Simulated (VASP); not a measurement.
# TmHOs (P6_3/mmc) in VASP: single point with PBE

Aim: the single point of TmHOs with PBE.

All numbers are computed with VASP 6.6.1; they aren't measurements. Logs are shortened: lines on timing, memory, paths and dates and some standing lists are left out, and cuts for length are marked.

## (1) The cell of the first run

The structure is hexagonal, space group P6_3/mmc (No. 194). Conventional cell: a = 3.377 Å, b = 3.377 Å, c = 8.590 Å, α = 90.00°, β = 90.00°, γ = 120.00°. Within 3.8 Å of Tm (site symmetry -3m) lie 6 Os at 2.90 Å and 6 H at 2.90 Å and 6 Tm at 3.38 Å. H (site symmetry -6m2) has 3 Os at 1.95 Å within 2.6 Å. Within 2.6 Å of Os (site symmetry -6m2) lie 3 H at 1.95 Å.

The cell was generated, and may not be a known phase.

## (2) Single point, PBE

INCAR reads:

```
  PREC = Accurate
  ENCUT = 600
  EDIFF = 1E-6
  ISMEAR = 0
  SIGMA = 0.2
  LREAL = False
  LASPH = True
  NELM = 200
  ALGO = Normal
  ISIF = 2
  LWAVE = False
  LCHARG = True
  GGA = PE
  LELF = True
  LVHAR = True
  NBANDS = 41
  GGA_COMPAT = False
  LMAXMIX = 6
```

KPOINTS reads:

```
regular mesh
0
Gamma
  5 5 3
```

POSCAR reads:

```
TmHOs
1.0
    3.3768937785      0.0000000000      0.0000000000
   -1.6884468893      2.9244757981      0.0000000000
    0.0000000000      0.0000000000      8.5901252828
Tm H Os
2 2 2
Direct
    0.0000000000      0.0000000000      0.5000000000
    0.0000000000      0.0000000000      0.0000000000
    0.3333333333      0.6666666667      0.2499962392
    0.6666666667      0.3333333333      0.7500037608
    0.3333333333      0.6666666667      0.7500020002
    0.6666666667      0.3333333333      0.2499979998
```

Potentials or basis: VASP PAW PBE potentials, release 64 (Tm, H, Os).

Launch:

```sh
$ cat potpaw_PBE.64/Tm/POTCAR potpaw_PBE.64/H/POTCAR potpaw_PBE.64/Os/POTCAR > POTCAR
$ mpirun -np 1 vasp_std > vasp.out
```

OUTCAR:

```text
PREC = Accurate
   ENCUT = 600
   EDIFF = 1E-6
   ISMEAR = 0
   LREAL = False
   LASPH = True
   NELM = 200
   ISIF = 2
   GGA = PE

 ion  position               nearest neighbor table
   1  0.000  0.000  0.500-   5 2.90   6 2.90   6 2.90   5 2.90   6 2.90   5 2.90
   2  0.000  0.000  0.000-   5 2.90   6 2.90   6 2.90   5 2.90   6 2.90   5 2.90
   3  0.333  0.667  0.250-   6 1.95   6 1.95   6 1.95
   4  0.667  0.333  0.750-   5 1.95   5 1.95   5 1.95
   5  0.333  0.667  0.750-   4 1.95   4 1.95   4 1.95   2 2.90   2 2.90   2 2.90   1 2.90   1 2.90
                             1 2.90
   6  0.667  0.333  0.250-   3 1.95   3 1.95   3 1.95   2 2.90   2 2.90   2 2.90   1 2.90   1 2.90
                             1 2.90

  LATTYP: Found a hexagonal cell.
 ALAT       =     3.3768937785
 C/A-ratio  =     2.5437949329

  Lattice vectors:

 A1 = (   3.3768937785,   0.0000000000,   0.0000000000)
 A2 = (  -1.6884468893,   2.9244757981,   0.0000000000)
 A3 = (   0.0000000000,   0.0000000000,   8.5901252828)

Analysis of symmetry for initial positions (statically):
=====================================================================
 Subroutine PRICEL returns:
 Original cell was already a primitive cell.

 Routine SETGRP: Setting up the symmetry group for a
 hexagonal supercell.

 Subroutine GETGRP returns: Found 24 space group operations
 (whereof 12 operations were pure point group operations)
 out of a pool of 24 trial point group operations.

The static configuration has the point symmetry D_3d.
 The point group associated with its full space group is D_6h.

Analysis of symmetry for dynamics (positions and initial velocities):
=====================================================================
 Subroutine PRICEL returns:
 Original cell was already a primitive cell.

 Routine SETGRP: Setting up the symmetry group for a
 hexagonal supercell.

 Subroutine GETGRP returns: Found 24 space group operations
 (whereof 12 operations were pure point group operations)
 out of a pool of 24 trial point group operations.

The dynamic configuration has the point symmetry D_3d.
 The point group associated with its full space group is D_6h.

 Subroutine INISYM returns: Found 24 space group operations
 (whereof 12 operations are pure point group operations),
 and found     1 'primitive' translations

----------------------------------------------------------------------------------------

                                     Primitive cell

  volume of cell :      84.8330

  direct lattice vectors                    reciprocal lattice vectors
     3.376893778  0.000000000  0.000000000     0.296130132  0.170970811  0.000000000
    -1.688446889  2.924475798  0.000000000     0.000000000  0.341941623  0.000000000
     0.000000000  0.000000000  8.590125283     0.000000000  0.000000000  0.116412738

  length of vectors
     3.376893778  3.376893779  8.590125283     0.341941623  0.341941623  0.116412738

  position of ions in fractional coordinates (direct lattice)
     0.000000000  0.000000000  0.500000000
     0.000000000  0.000000000  0.000000000
     0.333333333  0.666666667  0.249996239
     0.666666667  0.333333333  0.750003761
     0.333333333  0.666666667  0.750002000
     0.666666667  0.333333333  0.249998000

  ion indices of the primitive-cell ions
   primitive index   ion index
                 1           1
                 2           2
                 3           3
                 4           4
                 5           5
                 6           6

----------------------------------------------------------------------------------------

 KPOINTS: regular mesh

Automatic generation of k-mesh.
 Grid dimensions read from file:
 generate k-points for:    5    5    3

 Generating k-lattice:

  Cartesian coordinates                     Fractional coordinates (reciprocal lattice)
     0.059226026  0.034194162  0.000000000     0.200000000 -0.000000000  0.000000000
     0.000000000  0.068388325  0.000000000     0.000000000  0.200000000  0.000000000
     0.000000000  0.000000000  0.038804246     0.000000000  0.000000000  0.333333333

  Length of vectors
     0.068388325  0.068388325  0.038804246

  Shift w.r.t. Gamma in fractional coordinates (k-lattice)
     0.000000000  0.000000000  0.000000000

 Subroutine IBZKPT returns following result:
 ===========================================

 Found     10 irreducible k-points:

 Following reciprocal coordinates:
            Coordinates               Weight
  0.000000  0.000000  0.000000      1.000000
  0.200000  0.000000  0.000000      6.000000
  0.400000  0.000000  0.000000      6.000000
  0.200000  0.200000  0.000000      6.000000
  0.400000  0.200000  0.000000      6.000000
  0.000000  0.000000  0.333333      2.000000
  0.200000  0.000000  0.333333     12.000000
  0.400000  0.000000  0.333333     12.000000
  0.200000  0.200000  0.333333     12.000000
  0.400000  0.200000  0.333333     12.000000
   k-points           NKPTS =     10   k-points in BZ     NKDIM =     10   number of bands    NBANDS=     41
   number of dos      NEDOS =    301   number of ions     NIONS =      6
   total plane-waves  NPLWV =  54880
   dimension x,y,z NGX =    28 NGY =   28 NGZ =   70
   dimension x,y,z NGXF=    56 NGYF=   56 NGZF=  140
   ions per type =               2   2   2
   NGX,Y,Z   is equivalent  to a cutoff of  13.78, 13.78, 13.55 a.u.
   NGXF,Y,Z  is equivalent  to a cutoff of  27.57, 27.57, 27.09 a.u.
 SYSTEM =  unknown system
   PREC   = accura    normal or accurate (medium, high low for compatibility)
   ISTART =      0    job   : 0-new  1-cont  2-samecut
   ICHARG =      2    charge: 1-file 2-atom 10-const
   ISPIN  =      1    spin polarized calculation?
   LNONCOLLINEAR =      F non collinear calculations
   LSORBIT =      F    spin-orbit coupling
   LASPH  =      T    aspherical Exc in radial PAW
   ENCUT  =  600.0 eV  44.10 Ry    6.64 a.u.   6.74  6.74 17.16*2*pi/ulx,y,z
   NELM   =    200;   NELMIN=  2; NELMDL= -5     # of ELM steps
   EDIFF  = 0.1E-05   stopping-criterion for ELM
   LREAL  =      F    real-space projection
   EDIFFG = 0.1E-04   stopping-criterion for IOM
   NSW    =      0    number of steps for IOM
   IBRION =     -1    ionic relax: 0-MD 1-quasi-New 2-CG
   NFREE  =      0    steps in history (QN), initial steepest desc. (CG)
   ISIF   =      2    stress and relaxation
   ISYM   =      2    0-nonsym 1-usesym 2-fastsym
   POTIM  = 0.5000    time-step for ionic-motion
   TEBEG  =    0.0;   TEEND  =   0.0 temperature during run
   PSTRESS=    0.0 pullay stress
   NELECT =      64.0000    total number of electrons
   NUPDOWN=      -1.0000    fix difference up-down
   EMIN   =  10.00;   EMAX   =-10.00  energy-range for DOS
   EFERMI =   0.00;   METHOD = LEGACY
   ISMEAR =     0;   SIGMA  =   0.20  broadening in eV -4-tet -1-fermi 0-gaus
   EFERMI_NEDOS =   21; number of points for ismear=-14 and -15
   IALGO  =     38    algorithm
   IMIX   =      4    mixing-type and parameters
     AMIX     =   0.40;   BMIX     =  1.00
     AMIX_MAG =   1.60;   BMIX_MAG =  1.00
  volume/ion in A,a.u.               =      14.14        95.41
  Fermi-wavevector in a.u.,A,eV,Ry     =   1.490321  2.816298 30.219314  2.221057
  Thomas-Fermi vector in A             =   2.603118
   LORBIT       =      0    0 simple, 1 ext, 2 COOP (PROOUT), +10 PAW based schemes
   GGA     = PE    functional components
   LHFCALC =     F    Hartree Fock is set to
   AEXX    =    0.0000 exact exchange contribution
   IVDW    =     0    specifies the selected vdW correction
   LEPSILON=     F    determine dielectric tensor
   LRPA    =     F    only Hartree local field effects (RPA)
 non-spin polarized calculation
 Gauss-broadening in eV      SIGMA  =   0.20
  energy-cutoff  :      600.00
  volume of cell :       84.83
 maximum number of plane-waves:      2843
 NGX is ok and might be reduce to    28

 number of electron      63.9999989 magnetization

 Free energy of the ion-electron system (eV)
  ---------------------------------------------------
  ext. energy  EPLUGINS =         0.00000000
  ---------------------------------------------------
  free energy    TOTEN  =       -35.51687593 eV

  energy without entropy =      -35.06295787  energy(sigma->0) =      -35.28991690

 E-fermi :   4.5527     XC(G=0): -12.0825

 val. band max:        4.5430685752   @ k =   0.2000   0.2000   0.3333
 cond. band min:       4.6106810959   @ k =   0.2000   0.0000   0.0000
 fundamental gap:      0.0676125207
 Fermi energy:         4.5527440950

 k-point     1 :       0.0000    0.0000    0.0000
  band No.  band energies     occupation
      1     -44.9199      2.00000
      2     -44.9156      2.00000
      3     -18.3749      2.00000
      4     -18.2426      2.00000
      5     -17.9691      2.00000
      6     -17.9691      2.00000
[... 33 lines left out ...]
     40       8.1534      0.00000
     41       9.1322      0.00000

 k-point     2 :       0.2000    0.0000    0.0000
  band No.  band energies     occupation
      1     -44.9031      2.00000
      2     -44.8997      2.00000
      3     -18.3136      2.00000
      4     -18.2365      2.00000
      5     -18.2253      2.00000
      6     -18.2142      2.00000
[... 33 lines left out ...]
     40       8.8678      0.00000
     41       9.4850      0.00000

 k-point     3 :       0.4000    0.0000    0.0000
  band No.  band energies     occupation
      1     -44.8761      2.00000
      2     -44.8736      2.00000
      3     -18.6418      2.00000
      4     -18.6092      2.00000
      5     -18.2142      2.00000
      6     -18.1754      2.00000
[... 259 lines left out ...]
      2     -44.8787      2.00000
      3     -18.4940      2.00000
      4     -18.4815      2.00000
      5     -18.2210      2.00000
      6     -18.1966      2.00000
[... 33 lines left out ...]
     40       8.5910      0.00000
     41       8.9609      0.00000

 k-point    10 :       0.4000    0.2000    0.3333
  band No.  band energies     occupation
      1     -44.8678      2.00000
      2     -44.8654      2.00000
      3     -18.6121      2.00000
      4     -18.5990      2.00000
      5     -18.2987      2.00000
      6     -18.2962      2.00000
[... 33 lines left out ...]
     40       7.8392      0.00000
     41       8.8139      0.00000

------------------------ aborting loop because EDIFF is reached ----------------------------------------

  FORCE on cell =-STRESS in cart. coord.  units (eV):
  Direction    XX          YY          ZZ          XY          YZ          ZX
  --------------------------------------------------------------------------------------
  -------------------------------------------------------------------------------------
  Total       -0.0650396     -0.0650396      2.0004794      0.0000000      0.0000000      0.0000000
  in kB       -1.2283540     -1.2283540     37.7815472      0.0000000      0.0000000      0.0000000
  external PRESSURE =      11.7749464 kB  Pullay stress =       0.0000000 kB

 VOLUME and BASIS-vectors are now :
 -----------------------------------------------------------------------------
  energy-cutoff  :      600.00
  volume of cell :       84.83
      direct lattice vectors                 reciprocal lattice vectors
     3.376893778  0.000000000  0.000000000     0.296130132  0.170970811  0.000000000
    -1.688446889  2.924475798  0.000000000     0.000000000  0.341941623  0.000000000
     0.000000000  0.000000000  8.590125283     0.000000000  0.000000000  0.116412738

 POSITION                                       TOTAL-FORCE (eV/Angst)
 -----------------------------------------------------------------------------------
      0.00000      0.00000      4.29506         0.000000      0.000000      0.000000
      0.00000      0.00000      0.00000         0.000000      0.000000      0.000000
     -0.00000      1.94965      2.14750        -0.000000     -0.000000      0.000000
      1.68845      0.97483      6.44263         0.000000      0.000000      0.000000
     -0.00000      1.94965      6.44261         0.000000     -0.000000     -0.000000
      1.68845      0.97483      2.14751        -0.000000      0.000000     -0.000000
 -----------------------------------------------------------------------------------
    total drift:                               -0.000000     -0.000000      0.000000

  FREE ENERGIE OF THE ION-ELECTRON SYSTEM (eV)
  ---------------------------------------------------
  free  energy   TOTEN  =       -35.5168759266 eV

  energy  without entropy=      -35.0629578705  energy(sigma->0) =      -35.28991690
```

Wall time 11 min (1 thread of Intel Xeon (Emerald Rapids), shared host); peak memory 0.26 GiB.

Results:

* Free energy: -35.5169 eV
* Pressure: 1.2 GPa
* Band gap on the k mesh: zero (bands 32 and 33 overlap by 0.09 eV)

Stress tensor (GPa, compression positive):
```
-0.12  0.00  0.00
 0.00 -0.12  0.00
 0.00  0.00  3.78
```

Caveat: the k points lie up to 0.43 Å⁻¹ apart; spin-orbit coupling is left out, which moves the levels of the heavy elements; semilocal functionals describe open f shells poorly, which spoils levels, moments and volumes. Spin polarisation is off, so any magnetic state and its effect on volume and gap are missing.

The gap in the log of VASP goes by the Fermi energy; the results here count the filled bands.